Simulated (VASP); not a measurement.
## W16S: relaxation of the atoms with PBE

System: W16S, a slab with vacuum.

```xyz
17
Lattice="6.3674 0.0000 0.0000 0.0000 6.3674 0.0000 0.0000 0.0000 20.1426" Properties=species:S:1:pos:R:3 pbc="T T T"
W     1.5918    1.5918    4.0000
W     1.5918    4.7755    4.0000
W     4.7755    1.5918    4.0000
W     4.7755    4.7755    4.0000
W     0.0000    0.0000    5.5918
W     0.0000    3.1837    5.5918
W     3.1837    0.0000    5.5918
W     3.1837    3.1837    5.5918
W     1.5918    1.5918    7.2502
W     1.5918    4.7755    7.2502
W     4.7755    1.5918    7.2502
W     4.7755    4.7755    7.2502
W     0.0000    0.0000    8.6426
W     0.0000    3.1837    8.6426
W     3.1837    0.0000    8.6426
W     3.1837    3.1837    8.6426
S     0.3980    0.3980   10.7660
```

| Quantity | Value |
| --- | --- |
| Program | VASP 6.6.1 |
| Task | relaxation of the atoms |
| Functional | PBE |
| Potentials or basis | VASP PAW PBE potentials, release 64 (W_sv, S) |
| Cutoff | 520 eV |
| k mesh | 4 × 4 × 1 |
| Occupations | gaussian, width 0.1 eV |
| Spin | no spin polarisation |
| Dipole correction | yes |
| Atoms held fixed (from 0) | [0, 1, 2, 3, 4, 5, 6, 7, 8, 9, 10, 11, 12, 13, 14, 15] |
| Further INCAR settings | LREAL = Auto; ALGO = Normal; EDIFF = 1e-06; IBRION = 2; EDIFFG = -0.025; NSW = 36 |
| Atoms held along some axes (from 0) | atom 16 along a and b |

The energy gained by relaxing is 0.0 meV/atom. The ionic steps are 2 and the band gap on the k mesh is zero (bands 115 and 116 overlap by 0.20 eV).

Step by step:
```tsv
step	energy change (eV)	largest force on free atoms (eV/Å)	pressure (GPa)
1	0.0000	0.1241	-3.48
2	-0.0004	0.0083	-3.51
```

Final structure:
```yaml
crystal:
  lattice:
    - [6.36740, 0.00000, 0.00000]
    - [0.00000, 6.36740, 0.00000]
    - [0.00000, 0.00000, 20.14258]
  atoms:
    - { symbol: W, position: [0.25000, 0.25000, 0.19858] }
    - { symbol: W, position: [0.25000, 0.75000, 0.19858] }
    - { symbol: W, position: [0.75000, 0.25000, 0.19858] }
    - { symbol: W, position: [0.75000, 0.75000, 0.19858] }
    - { symbol: W, position: [0.00000, 0.00000, 0.27761] }
    - { symbol: W, position: [0.00000, 0.50000, 0.27761] }
    - { symbol: W, position: [0.50000, 0.00000, 0.27761] }
    - { symbol: W, position: [0.50000, 0.50000, 0.27761] }
    - { symbol: W, position: [0.25000, 0.25000, 0.35995] }
    - { symbol: W, position: [0.25000, 0.75000, 0.35995] }
    - { symbol: W, position: [0.75000, 0.25000, 0.35995] }
    - { symbol: W, position: [0.75000, 0.75000, 0.35995] }
    - { symbol: W, position: [0.00000, 0.00000, 0.42907] }
    - { symbol: W, position: [0.00000, 0.50000, 0.42907] }
    - { symbol: W, position: [0.50000, 0.00000, 0.42907] }
    - { symbol: W, position: [0.50000, 0.50000, 0.42907] }
    - { symbol: S, position: [0.06250, 0.06250, 0.53479] }
```

Levels at points of the mesh, in eV from the Fermi level:
| k point | band 112 | band 113 | band 114 | band 115 | band 116 | band 117 | band 118 | band 119 | band 120 | band 121 |
| --- | --- | --- | --- | --- | --- | --- | --- | --- | --- | --- |
| (0.00, 0.00, 0.00) | -0.20 | -0.17 | 0.11 | 0.15 | 0.31 | 0.36 | 0.74 | 0.84 | 0.99 | 0.99 |
| (0.50, 0.00, 0.00) | -0.19 | -0.17 | -0.12 | -0.12 | -0.03 | -0.02 | 0.40 | 0.70 | 0.79 | 0.80 |
| (0.50, 0.50, 0.00) | -0.67 | -0.16 | -0.13 | -0.04 | -0.04 | -0.02 | -0.01 | 0.13 | 0.14 | 0.46 |

It took 14 min on 4 MPI ranks on Intel(R) Xeon(R) 6975P-C (Granite Rapids) (shared host), peak memory 1.1 GiB a rank.

Caveat: spin-orbit coupling is left out, which moves the levels of the heavy elements.
